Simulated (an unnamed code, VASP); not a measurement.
GaN in VASP and in the unnamed code

```
Ga N
1.0
     0.00000    2.24895    2.34948
     2.24895    0.00000    2.34948
     2.24895    2.24895    0.00000
Ga N
1 1
Direct
  0.00000 0.00000 0.00000
  0.25000 0.25000 0.25000
```

Change from the starting cell: uniaxial_z strain +4.5%.

Alike in both runs: task single point; functional r2SCAN; k mesh 10 × 10 × 10; no spin polarisation.

|  | VASP | unnamed code |
| --- | --- | --- |
| version | VASP 6.6.1 | unnamed code |
| potentials or method | VASP PAW PBE potentials, release 64 (Ga_d, N_h) | plane waves, PAW |
| plane-wave cutoff (eV) | 1460 | 500 |
| occupations | gaussian, width 0.01 eV | fixed |
| valence electrons in the cell | 18 | 18 |

```tsv
	VASP	unnamed code	unnamed code less VASP
gap on the k mesh at the Fermi level (eV)	1.79	1.79	+0.007
pressure (GPa)	-6.9	-7.9	-0.99
traceless stress, the component that is largest in VASP (GPa)	-4.26	-4.31	-0.053
```

VASP's potentials were made for PBE, not for r2SCAN.

Time and hardware:

|  | VASP | unnamed code |
| --- | --- | --- |
| wall time | not given | 1.3 s |
| run on | 1 core | 4 threads |
| processor | Intel Xeon Platinum 8259CL (Skylake/Cascade Lake) | not recorded |
| launch command | `mpirun -np 1 vasp_std > vasp.out` | `dft run input.yaml --threads 4 --pin off --max-ram 3686MiB --backend cpu --events-out ev --progress --plain --runs-dir out` |

Each time is that of a single run on a shared host, so it is rough. A run may also have computed things that aren't shown. The unnamed code was a development build. These times show the scale of the cost.
